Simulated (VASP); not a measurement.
# MgS (P6_3mc) in VASP: a series of runs, part 2 of 2

VASP 6.6.1. The steps go on from the part before.

## 4. Single point, PBE+D3(BJ)

INCAR

```
PREC = Accurate ; ENCUT = 520
EDIFF = 1E-6 ; ISMEAR = 0
SIGMA = 0.02 ; LREAL = False
LASPH = True ; NELM = 60
ALGO = Normal ; ISIF = 2
LWAVE = False ; LCHARG = False
GGA = PE ; IVDW = 12
NBANDS = 26
```

KPOINTS

```
Automatic mesh
0
Gamma
  6 6 2
```

POSCAR

```
MgS
1.0
    3.9912606827      0.0000000000      0.0000000000
   -1.9956303413      3.4565331443      0.0000000000
    0.0000000000      0.0000000000     12.9118540139
Mg S
4 4
Direct
    0.6666666667      0.3333333333      0.0382491724
    0.0000000000      0.0000000000      0.2873297322
    0.0000000000      0.0000000000      0.7873297322
    0.3333333333      0.6666666667      0.5382491724
    0.6666666667      0.3333333333      0.2268815989
    0.0000000000      0.0000000000      0.9765035366
    0.0000000000      0.0000000000      0.4765035366
    0.3333333333      0.6666666667      0.7268815989
```

Started as:

```console
> cat potpaw_PBE.64/Mg/POTCAR potpaw_PBE.64/S/POTCAR > POTCAR
> mpirun -np 1 vasp_std > vasp.out
```

Wall time 2.4 min (1 thread of Intel Xeon 8259CL, shared host); peak memory 0.29 GiB.

It converged, with:

- Free energy: -36.0918 eV
- Pressure: -0.1 GPa
- Band gap on the k mesh: 3.55 eV
- Dispersion energy per atom: -0.276 eV

Forces in eV/Å, atoms in the order of the input:
```
Mg   0.000  0.000 -0.002
Mg   0.000  0.000  0.001
Mg   0.000  0.000  0.001
Mg   0.000  0.000 -0.002
S    0.000  0.000 -0.001
S    0.000  0.000  0.002
S    0.000  0.000  0.002
S    0.000  0.000 -0.001
```

Levels at points of the mesh, in eV from the valence-band top:
| k point | band 14 | band 15 | band 16 | band 17 | band 18 | band 19 |
| --- | --- | --- | --- | --- | --- | --- |
| (0.00, 0.00, 0.00) | -0.06 | -0.06 | 0.00 | 3.55 | 4.96 | 4.99 |
| (0.50, 0.00, 0.00) | -0.76 | -0.48 | -0.39 | 4.16 | 4.40 | 5.34 |
| (0.00, 0.00, 0.50) | -0.12 | -0.12 | -0.12 | 4.22 | 4.22 | 5.09 |
| (0.50, 0.00, 0.50) | -0.77 | -0.52 | -0.52 | 4.50 | 4.50 | 5.25 |

## 5. Single point, PBEsol

INCAR

```
SYSTEM = MgS
PREC     = Accurate       ! precision mode
ENCUT    = 520            ! plane-wave cutoff, eV
EDIFF    = 1E-6           ! SCF threshold, eV
ISMEAR   = 0              ! smearing method
SIGMA    = 0.02           ! smearing width, eV
LREAL    = .FALSE.        ! projectors in reciprocal space
LASPH    = .TRUE.         ! aspherical terms in the spheres
NELM     = 60             ! most SCF steps
ALGO     = Normal         ! electronic algorithm
ISIF     = 2              ! what is computed and relaxed
LWAVE    = .FALSE.        ! write WAVECAR
LCHARG   = .FALSE.        ! write CHGCAR
GGA      = PS             ! functional
NBANDS   = 26             ! bands
```

KPOINTS

```
regular mesh
0
G
  6 6 2
  0 0 0
```

POSCAR is that of step 4.

Potentials or basis: VASP PAW PBE potentials, release 64 (Mg, S).

Started as:

```console
> cat potpaw_PBE.64/Mg/POTCAR potpaw_PBE.64/S/POTCAR > POTCAR
> mpirun -np 1 vasp_std > vasp.out
```

OUTCAR:

```text
SYSTEM = MgS
   PREC = Accurate
   ENCUT = 520
   EDIFF = 1E-6
   ISMEAR = 0
   LREAL = .FALSE.
   LASPH = .TRUE.
   NELM = 60
   ISIF = 2
   GGA = PS

 ion  position               nearest neighbor table
   1  0.667  0.333  0.038-   5 2.44   6 2.44   6 2.44   6 2.44
   2  0.000  0.000  0.287-   5 2.43   5 2.43   5 2.43   7 2.44
   3  0.000  0.000  0.787-   8 2.43   8 2.43   8 2.43   6 2.44
   4  0.333  0.667  0.538-   8 2.44   7 2.44   7 2.44   7 2.44
   5  0.667  0.333  0.227-   2 2.43   2 2.43   2 2.43   1 2.44
   6  0.000  0.000  0.977-   1 2.44   1 2.44   1 2.44   3 2.44
   7  0.000  0.000  0.477-   4 2.44   4 2.44   4 2.44   2 2.44
[... 609 lines left out ...]
  Total        0.7972017      0.7972017      0.7496316      0.0000000     -0.0000000      0.0000000
  in kB        7.1703341      7.1703341      6.7424701      0.0000000     -0.0000000      0.0000000
  external PRESSURE =       7.0277128 kB  Pullay stress =       0.0000000 kB

 VOLUME and BASIS-vectors are now :
 -----------------------------------------------------------------------------
  energy-cutoff  :      520.00
  volume of cell :      178.13
      direct lattice vectors                 reciprocal lattice vectors
     3.991260683  0.000000000  0.000000000     0.250547403  0.144653611  0.000000000
    -1.995630341  3.456533144  0.000000000     0.000000000  0.289307221  0.000000000
     0.000000000  0.000000000 12.911854014     0.000000000  0.000000000  0.077448211

 POSITION                                       TOTAL-FORCE (eV/Angst)
 -----------------------------------------------------------------------------------
      1.99563      1.15218      0.49387        -0.000000     -0.000000     -0.001264
      0.00000      0.00000      3.70996        -0.000000      0.000000     -0.004106
      0.00000      0.00000     10.16589         0.000000     -0.000000     -0.004106
     -0.00000      2.30436      6.94979         0.000000     -0.000000     -0.001264
      1.99563      1.15218      2.92946        -0.000000      0.000000     -0.000728
      0.00000      0.00000     12.60847         0.000000     -0.000000      0.006098
      0.00000      0.00000      6.15254         0.000000     -0.000000      0.006098
     -0.00000      2.30436      9.38539        -0.000000     -0.000000     -0.000728
 -----------------------------------------------------------------------------------
    total drift:                               -0.000000     -0.000000      0.001174

  FREE ENERGIE OF THE ION-ELECTRON SYSTEM (eV)
  ---------------------------------------------------
  free  energy   TOTEN  =       -35.6996353183 eV

  energy  without entropy=      -35.6996353183  energy(sigma->0) =      -35.69963532
```

stdout:

```text
POSCAR found type information on POSCAR MgS
 POSCAR found :  2 types and       8 ions
 scaLAPACK will be used
 -----------------------------------------------------------------------------
|                                                                             |
|                                                                             |
|     You enforced a specific xc type in the INCAR file but a different       |
|     I HOPE YOU KNOW WHAT YOU ARE DOING!                                     |
|                                                                             |
 -----------------------------------------------------------------------------

 LDA part: xc-table for (Slater+PW92), standard interpolation
 POSCAR, INCAR and KPOINTS ok, starting setup
 FFT: planning ... GRIDC
 FFT: planning ... GRID_SOFT
 FFT: planning ... GRID
 WAVECAR not read
 entering main loop
```

Wall time 2.4 min (1 thread of Intel Xeon 8259CL, shared host); peak memory 0.29 GiB.

Results:

```yaml
Free_energy: -35.6996 eV
Pressure: 0.7 GPa
Largest_force: 0.006 eV/Å
Band_gap_on_the_k_mesh: 3.38 eV
```

Forces in eV/Å, atoms in the order of the input:
```
Mg   0.000  0.000 -0.001
Mg   0.000  0.000 -0.004
Mg   0.000  0.000 -0.004
Mg   0.000  0.000 -0.001
S    0.000  0.000 -0.001
S    0.000  0.000  0.006
S    0.000  0.000  0.006
S    0.000  0.000 -0.001
```

Levels at points of the mesh, in eV from the valence-band top:
| k point | band 13 | band 14 | band 15 | band 16 | band 17 | band 18 | band 19 | band 20 |
| --- | --- | --- | --- | --- | --- | --- | --- | --- |
| (0.00, 0.00, 0.00) | -0.24 | -0.06 | -0.06 | 0.00 | 3.38 | 4.83 | 4.87 | 5.00 |
| (0.50, 0.00, 0.00) | -0.80 | -0.78 | -0.49 | -0.39 | 3.99 | 4.24 | 5.22 | 5.37 |
| (0.00, 0.00, 0.50) | -0.12 | -0.12 | -0.12 | -0.12 | 4.07 | 4.07 | 4.96 | 4.96 |
| (0.50, 0.00, 0.50) | -0.78 | -0.78 | -0.52 | -0.52 | 4.34 | 4.34 | 5.12 | 5.12 |

Caveat: the PAW data sets were made with another functional, which shifts forces and pressure a little.

## 6. Single point, PBE+D3(BJ)

This run uses another cell than the first one, of 22.83 Å³/atom.

INCAR

```
SYSTEM = MgS
PREC = Accurate
ENCUT = 520
EDIFF = 1E-6
ISMEAR = 0
SIGMA = 0.1
LREAL = .False.
LASPH = .True.
NELM = 100
ALGO = Normal
ISIF = 2
LWAVE = .False.
LCHARG = .False.
GGA = PE
IVDW = 12
NBANDS = 26
```

KPOINTS

```
regular mesh
0
Gamma
  6 6 2
  0 0 0
```

POSCAR

```
MgS
1.0
    4.0896202100      0.0000000000      0.0000000000
   -2.0448101100      3.5417150000      0.0000000000
    0.0000000000      0.0000000000     12.6105020500
Mg S
4 4
Direct
    0.6666666700      0.3333333300      0.0659272200
    0.0000000000      0.0000000000      0.1985548000
    0.0000000000      0.0000000000      0.6985548000
    0.3333333300      0.6666666700      0.5659272200
    0.6666666700      0.3333333300      0.2644820200
    0.0000000000      0.0000000000      0.0000000000
    0.0000000000      0.0000000000      0.5000000000
    0.3333333300      0.6666666700      0.7644820200
```

Potentials or basis: VASP PAW PBE potentials, release 64 (Mg, S).

Started as:

```console
> cat potpaw_PBE.64/Mg/POTCAR potpaw_PBE.64/S/POTCAR > POTCAR
> mpirun -np 1 vasp_std > vasp.out
```

Run time: 1.9 min. Hardware: 1 thread of Intel Xeon 8259CL, shared host; peak memory 0.3 GiB.

Results (log left out):

```
Free energy                : -34.2429 eV
Pressure                   : -1.6 GPa
Largest force              : 1.389 eV/Å
Band gap on the k mesh     : 3.05 eV
Dispersion energy per atom : -0.266 eV
```

Forces in eV/Å, atoms in the order of the input:
```
Mg   0.000  0.000 -1.323
Mg   0.000  0.000  1.389
Mg   0.000  0.000  1.389
Mg   0.000  0.000 -1.323
S    0.000  0.000 -1.087
S    0.000  0.000  1.020
S    0.000  0.000  1.020
S    0.000  0.000 -1.087
```

Stress tensor (GPa, compression positive):
```
-1.05  0.00  0.00
 0.00 -1.05  0.00
 0.00  0.00 -2.75
```

Levels at points of the mesh, in eV from the valence-band top:
| k point | band 14 | band 15 | band 16 | band 17 | band 18 | band 19 |
| --- | --- | --- | --- | --- | --- | --- |
| (0.00, 0.00, 0.00) | -0.31 | -0.31 | 0.00 | 3.05 | 4.31 | 4.48 |
| (0.50, 0.00, 0.00) | -0.80 | -0.55 | -0.54 | 3.49 | 3.74 | 4.84 |
| (0.00, 0.00, 0.50) | -0.37 | -0.37 | -0.37 | 3.69 | 3.69 | 4.60 |
| (0.50, 0.00, 0.50) | -0.84 | -0.69 | -0.69 | 3.73 | 3.73 | 5.05 |

Caveat: forces of over 1 eV/Å act on the atoms, so gaps and moduli don't describe the material at rest.

## 7. The runs side by side

| level | cell | k mesh | smearing | gap on the mesh (eV) | pressure (GPa) | largest force (eV/Å) |
| --- | --- | --- | --- | --- | --- | --- |
| PBE+D3(BJ) | a = 3.991, b = 3.991, c = 12.912 Å, angles 90.0, 90.0, 120.0°, 8 atoms, atomic positions A | 6 × 6 × 1 | gaussian 0.1 eV | 3.55 | -0.1 | 0.01 |
| PBE+D3(BJ) | a = 3.991, b = 3.991, c = 12.912 Å, angles 90.0, 90.0, 120.0°, 8 atoms, atomic positions A | 6 × 6 × 2 | gaussian 0.1 eV | 3.55 | -0.1 | - |
| PBE+D3(BJ) | a = 3.991, b = 3.991, c = 12.912 Å, angles 90.0, 90.0, 120.0°, 8 atoms, atomic positions A | 6 × 6 × 2 | gaussian 0.02 eV | 3.55 | -0.1 | - |
| PBEsol | a = 3.991, b = 3.991, c = 12.912 Å, angles 90.0, 90.0, 120.0°, 8 atoms, atomic positions A | 6 × 6 × 2 | gaussian 0.02 eV | 3.38 | 0.7 | 0.01 |
| PBE+D3(BJ) | a = 4.090, b = 4.090, c = 12.611 Å, angles 90.0, 90.0, 120.0°, 8 atoms, atomic positions B | 6 × 6 × 2 | gaussian 0.1 eV | 3.05 | -1.6 | 1.39 |

Alike in all rows: task single point; potentials or basis VASP PAW PBE potentials, release 64 (Mg, S); no spin polarisation; cutoff (eV) 520.

Caveats: some runs use coarse meshes; the PAW data sets were made with another functional, which shifts forces and pressure a little (at least some runs); forces of over 1 eV/Å act on the atoms, so gaps and moduli don't describe the material at rest (at least some runs).

Total energies depend on the potentials used, so only differences within one code and one set of settings carry meaning.
